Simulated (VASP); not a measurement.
# In in VASP: further runs

The runs below take In through single point, with PBEsol.

Program: VASP 6.6.1. These are calculated values, not measurements. Logs are shortened: lines on timing, memory, paths and dates and some standing lists are left out, and cuts for length are marked.

### 1 The cell of the first run

Symmetry: I4/mmm, No. 139, tetragonal system. The conventional cell has a = 3.728 Å, b = 3.728 Å, c = 3.840 Å, α = 90.00°, β = 90.00°, γ = 90.00°. Within 4.3 Å of In (site symmetry 4/mmm) lie 14 In at 3.26 to 3.84 Å.

### 2 Single point, PBEsol

Contents of INCAR:

```
SYSTEM = In
PREC = Accurate
ENCUT = 500
EDIFF = 1E-6
ISMEAR = -1
SIGMA = 0.05
LREAL = .FALSE.
LASPH = .TRUE.
NELM = 120
ALGO = Normal
ISIF = 2
LWAVE = .FALSE.
LCHARG = .TRUE.
GGA = PS
LELF = .TRUE.
LVHAR = .TRUE.
NBANDS = 12
GGA_COMPAT = .FALSE.
```

Contents of KPOINTS:

```
Automatic mesh
0
G
  10 10 10
  0 0 0
```

Contents of POSCAR:

```
In
1.0
   -1.8639777410      1.8639777410      1.9201757448
    1.8639777410     -1.8639777410      1.9201757448
    1.8639777410      1.8639777410     -1.9201757448
In
1
Direct
    0.0000000000      0.0000000000      0.0000000000
```

Potentials or basis: VASP PAW PBE potentials, release 64 (In_d).

Run with:

```
$ cat potpaw_PBE.64/In_d/POTCAR > POTCAR
$ mpirun -np 1 vasp_std > vasp.out
```

OUTCAR:

```text
SYSTEM = In
   PREC = Accurate
   ENCUT = 500
   EDIFF = 1E-6
   ISMEAR = -1
   LREAL = .FALSE.
   LASPH = .TRUE.
   NELM = 120
   ISIF = 2
   GGA = PS

 ion  position               nearest neighbor table
   1  0.000  0.000  0.000-

  LATTYP: Found a body centered tetragonal cell.
 ALAT       =     3.7279554820
 C/A-ratio  =     1.0301495037

  Lattice vectors:

 A1 = (  -1.8639777410,   1.8639777410,   1.9201757448)
 A2 = (   1.8639777410,  -1.8639777410,   1.9201757448)
 A3 = (   1.8639777410,   1.8639777410,  -1.9201757448)

Analysis of symmetry for initial positions (statically):
=====================================================================
 Subroutine PRICEL returns:
 Original cell was already a primitive cell.

 Routine SETGRP: Setting up the symmetry group for a
 body centered tetragonal supercell.

 Subroutine GETGRP returns: Found 16 space group operations
 (whereof 16 operations were pure point group operations)
 out of a pool of 16 trial point group operations.

The static configuration has the point symmetry D_4h.

Analysis of symmetry for dynamics (positions and initial velocities):
=====================================================================
 Subroutine PRICEL returns:
 Original cell was already a primitive cell.

 Routine SETGRP: Setting up the symmetry group for a
 body centered tetragonal supercell.

 Subroutine GETGRP returns: Found 16 space group operations
 (whereof 16 operations were pure point group operations)
 out of a pool of 16 trial point group operations.

The dynamic configuration has the point symmetry D_4h.

 Subroutine INISYM returns: Found 16 space group operations
 (whereof 16 operations are pure point group operations),
 and found     1 'primitive' translations

----------------------------------------------------------------------------------------

                                     Primitive cell

  volume of cell :      26.6859

  direct lattice vectors                    reciprocal lattice vectors
    -1.863977741  1.863977741  1.920175745     0.000000000  0.268243547  0.260392832
     1.863977741 -1.863977741  1.920175745     0.268243547  0.000000000  0.260392832
     1.863977741  1.863977741 -1.920175745     0.268243547  0.268243547  0.000000000

  length of vectors
     3.261272900  3.261272900  3.261272900     0.373843587  0.373843587  0.379353662

  position of ions in fractional coordinates (direct lattice)
     0.000000000  0.000000000  0.000000000

  ion indices of the primitive-cell ions
   primitive index   ion index
                 1           1

----------------------------------------------------------------------------------------

 KPOINTS: Automatic mesh

Automatic generation of k-mesh.
 Grid dimensions read from file:
 generate k-points for:   10   10   10

 Generating k-lattice:

  Cartesian coordinates                     Fractional coordinates (reciprocal lattice)
     0.000000000  0.026824355  0.026039283     0.100000000 -0.000000000  0.000000000
     0.026824355  0.000000000  0.026039283    -0.000000000  0.100000000  0.000000000
     0.026824355  0.026824355  0.000000000     0.000000000  0.000000000  0.100000000

  Length of vectors
     0.037384359  0.037384359  0.037935366

  Shift w.r.t. Gamma in fractional coordinates (k-lattice)
     0.000000000  0.000000000  0.000000000

 Subroutine IBZKPT returns following result:
 ===========================================

 Found    102 irreducible k-points:

 Following reciprocal coordinates:
            Coordinates               Weight
  0.000000  0.000000  0.000000      1.000000
  0.100000  0.000000  0.000000      8.000000
  0.200000  0.000000  0.000000      8.000000
  0.300000  0.000000 -0.000000      8.000000
  0.400000 -0.000000  0.000000      8.000000
  0.500000  0.000000  0.000000      4.000000
[... 16 lines left out ...]
  0.300000  0.300000 -0.000000      8.000000
  0.400000  0.300000 -0.000000     16.000000
 [... further k-points ...]
   k-points           NKPTS =    102   k-points in BZ     NKDIM =    102   number of bands    NBANDS=     12
   number of dos      NEDOS =    301   number of ions     NIONS =      1
   total plane-waves  NPLWV =  13824
   dimension x,y,z NGX =    24 NGY =   24 NGZ =   24
   dimension x,y,z NGXF=    48 NGYF=   48 NGZF=   48
   ions per type =               1
   NGX,Y,Z   is equivalent  to a cutoff of  12.23, 12.23, 12.23 a.u.
   NGXF,Y,Z  is equivalent  to a cutoff of  24.47, 24.47, 24.47 a.u.
 SYSTEM =  In
   PREC   = accura    normal or accurate (medium, high low for compatibility)
   ISTART =      0    job   : 0-new  1-cont  2-samecut
   ICHARG =      2    charge: 1-file 2-atom 10-const
   ISPIN  =      1    spin polarized calculation?
   LNONCOLLINEAR =      F non collinear calculations
   LSORBIT =      F    spin-orbit coupling
   LASPH  =      T    aspherical Exc in radial PAW
   ENCUT  =  500.0 eV  36.75 Ry    6.06 a.u.   5.95  5.95  5.95*2*pi/ulx,y,z
   NELM   =    120;   NELMIN=  2; NELMDL= -5     # of ELM steps
   EDIFF  = 0.1E-05   stopping-criterion for ELM
   LREAL  =      F    real-space projection
   EDIFFG = 0.1E-04   stopping-criterion for IOM
   NSW    =      0    number of steps for IOM
   IBRION =     -1    ionic relax: 0-MD 1-quasi-New 2-CG
   NFREE  =      0    steps in history (QN), initial steepest desc. (CG)
   ISIF   =      2    stress and relaxation
   ISYM   =      2    0-nonsym 1-usesym 2-fastsym
   POTIM  = 0.5000    time-step for ionic-motion
   TEBEG  =    0.0;   TEEND  =   0.0 temperature during run
   PSTRESS=    0.0 pullay stress
   NELECT =      13.0000    total number of electrons
   NUPDOWN=      -1.0000    fix difference up-down
   EMIN   =  10.00;   EMAX   =-10.00  energy-range for DOS
   EFERMI =   0.00;   METHOD = LEGACY
   ISMEAR =    -1;   SIGMA  =   0.05  broadening in eV -4-tet -1-fermi 0-gaus
   EFERMI_NEDOS =   21; number of points for ismear=-14 and -15
   IALGO  =     38    algorithm
   IMIX   =      4    mixing-type and parameters
     AMIX     =   0.40;   BMIX     =  1.00
     AMIX_MAG =   1.60;   BMIX_MAG =  1.00
  volume/ion in A,a.u.               =      26.69       180.09
  Fermi-wavevector in a.u.,A,eV,Ry     =   1.288136  2.434225 22.576080  1.659295
  Thomas-Fermi vector in A             =   2.420108
   LORBIT       =      0    0 simple, 1 ext, 2 COOP (PROOUT), +10 PAW based schemes
   GGA     = PS    functional components
   LHFCALC =     F    Hartree Fock is set to
   AEXX    =    0.0000 exact exchange contribution
   IVDW    =     0    specifies the selected vdW correction
   LEPSILON=     F    determine dielectric tensor
   LRPA    =     F    only Hartree local field effects (RPA)
 non-spin polarized calculation
  energy-cutoff  :      500.00
  volume of cell :       26.69
 maximum number of plane-waves:       695
   NGX = 11   NGY = 11   NGZ = 11

 number of electron      13.0000003 magnetization

 Free energy of the ion-electron system (eV)
  ---------------------------------------------------
  ext. energy  EPLUGINS =         0.00000000
  ---------------------------------------------------
  free energy    TOTEN  =        -2.97413868 eV

  energy without entropy =       -2.97012591  energy(sigma->0) =       -2.97213230

 E-fermi :   7.0505     XC(G=0): -10.3126

 val. band max:        7.0491617096   @ k =   0.2000   0.2000   0.2000
 cond. band min:       7.0932673740   @ k =   0.4000   0.3000  -0.0000
 fundamental gap:      0.0441056645
 Fermi energy:         7.0505229543

 k-point     1 :       0.0000    0.0000    0.0000
  band No.  band energies     occupation
      1      -7.4411      2.00000
      2      -7.4411      2.00000
      3      -7.4166      2.00000
      4      -7.1771      2.00000
      5      -7.1581      2.00000
      6      -2.2899      2.00000
      7      17.8503      0.00000
      8      18.0571      0.00000
      9      18.0571      0.00000
     10      19.8337      0.00000
     11      20.2548      0.00000
     12      20.2548      0.00000

 k-point     2 :       0.1000    0.0000    0.0000
  band No.  band energies     occupation
      1      -7.4411      2.00000
      2      -7.4311      2.00000
      3      -7.3875      2.00000
      4      -7.1853      2.00000
      5      -7.1618      2.00000
      6      -2.0636      2.00000
      7      15.8147      0.00000
      8      17.1150      0.00000
      9      17.5061      0.00000
     10      19.1000      0.00000
     11      19.5181      0.00000
     12      19.8469      0.00000

 k-point     3 :       0.2000    0.0000    0.0000
  band No.  band energies     occupation
      1      -7.4650      2.00000
      2      -7.4158      2.00000
      3      -7.2859      2.00000
      4      -7.2050      2.00000
      5      -7.1664      2.00000
      6      -1.3766      2.00000
      7      12.3663      0.00000
      8      15.5685      0.00000
      9      16.4378      0.00000
     10      18.3335      0.00000
     11      18.5630      0.00000
     12      20.2714      0.00000
[... 286 lines left out ...]
 k-point    23 :       0.3000    0.3000   -0.0000
  band No.  band energies     occupation
      1      -7.4884      2.00000
      2      -7.3216      2.00000
      3      -7.2534      2.00000
      4      -7.1631      2.00000
      5      -7.1205      2.00000
      6       3.6972      2.00000
      7       6.2066      2.00000
      8       7.1025      0.52221
      9      13.2796      0.00000
     10      20.5268      0.00000
     11      20.7228      0.00000
     12      21.4472      0.00000

 k-point    24 :       0.4000    0.3000   -0.0000
  band No.  band energies     occupation
      1      -7.4941      2.00000
      2      -7.3258      2.00000
      3      -7.2457      2.00000
      4      -7.1703      2.00000
      5      -7.1087      2.00000
      6       3.8597      2.00000
      7       6.0610      2.00000
      8       7.0933      0.59682
      9      13.1801      0.00000
     10      19.7071      0.00000
     11      20.6648      0.00000
     12      22.5686      0.00000

 [... further k-points ...]

------------------------ aborting loop because EDIFF is reached ----------------------------------------

  FORCE on cell =-STRESS in cart. coord.  units (eV):
  Direction    XX          YY          ZZ          XY          YZ          ZX
  --------------------------------------------------------------------------------------
  -------------------------------------------------------------------------------------
  Total       -0.2099015     -0.2099015     -0.2372786      0.0000000     -0.0000000      0.0000000
  in kB      -12.6021228    -12.6021228    -14.2457984      0.0000000     -0.0000000      0.0000000
  external PRESSURE =     -13.1500147 kB  Pullay stress =       0.0000000 kB

 VOLUME and BASIS-vectors are now :
 -----------------------------------------------------------------------------
  energy-cutoff  :      500.00
  volume of cell :       26.69
      direct lattice vectors                 reciprocal lattice vectors
    -1.863977741  1.863977741  1.920175745     0.000000000  0.268243547  0.260392832
     1.863977741 -1.863977741  1.920175745     0.268243547  0.000000000  0.260392832
     1.863977741  1.863977741 -1.920175745     0.268243547  0.268243547  0.000000000

 POSITION                                       TOTAL-FORCE (eV/Angst)
 -----------------------------------------------------------------------------------
      0.00000      0.00000      0.00000        -0.000000      0.000000      0.000000
 -----------------------------------------------------------------------------------
    total drift:                               -0.000000      0.000000      0.000000

  FREE ENERGIE OF THE ION-ELECTRON SYSTEM (eV)
  ---------------------------------------------------
  free  energy   TOTEN  =        -2.9741386846 eV

  energy  without entropy=       -2.9701259148  energy(sigma->0) =       -2.97213230
```

It took 15 s on 1 thread of AMD EPYC 7R13 (Zen 3), shared host; peak memory 0.12 GiB.

Results:

```yaml
Free_energy: -2.9741 eV
Pressure: -1.3 GPa
Band_gap_on_the_k_mesh: zero (an odd number of electrons rules out a gap without spin polarisation)
```

Caveat: the PAW data sets were made with another functional, which shifts forces and pressure a little; spin-orbit coupling is left out, which moves the levels of the heavy elements.

### 3 Single point, PBEsol

Contents of INCAR:

```
PREC = Accurate
ENCUT = 500
EDIFF = 1E-6
ISMEAR = -1
SIGMA = 0.05
LREAL = F
LASPH = T
NELM = 120
ALGO = Normal
ISIF = 2
LWAVE = F
LCHARG = F
GGA = PS
NBANDS = 12
GGA_COMPAT = F
```

Contents of KPOINTS:

```
Automatic mesh
0
Gamma
  8 8 8
```

Contents of POSCAR:

```
In
1.0
   -1.8825252400      1.8825252400      1.8825252400
    1.8825252400     -1.8825252400      1.8825252400
    1.8825252400      1.8825252400     -1.8825252400
In
1
Direct
    0.0000000000      0.0000000000      0.0000000000
```

Potentials or basis: VASP PAW PBE potentials, release 64 (In_d).

Run with:

```
$ cat potpaw_PBE.64/In_d/POTCAR > POTCAR
$ mpirun -np 1 vasp_std > vasp.out
```

Run time: 4.9 s. Hardware: 1 thread of Intel Xeon Platinum 8375C at 2.90GHz (Ice Lake), shared host; peak memory 0.12 GiB.

Results (log left out):

```yaml
Free_energy: -2.9378 eV
Pressure: -1.2 GPa
Band_gap_on_the_k_mesh: zero (an odd number of electrons rules out a gap without spin polarisation)
```

Levels at points of the mesh, in eV from the Fermi level:
```tsv
k point	band 2	band 3	band 4	band 5	band 6	band 7	band 8	band 9	band 10	band 11
(0.00, 0.00, 0.00)	-14.69	-14.69	-14.42	-14.42	-9.54	10.75	10.75	10.75	12.82	12.82
(0.50, 0.00, 0.00)	-14.73	-14.44	-14.42	-14.26	-4.06	-3.24	5.69	7.13	9.89	9.90
(0.50, 0.50, 0.50)	-14.79	-14.30	-14.30	-14.30	0.74	1.13	1.13	1.13	5.13	5.13
```

Caveat: the PAW data sets were made with another functional, which shifts forces and pressure a little; spin-orbit coupling is left out, which moves the levels of the heavy elements.

(Continued in part 2 of 2.)

The gap in the log of VASP goes by the Fermi energy; the results here count the filled bands.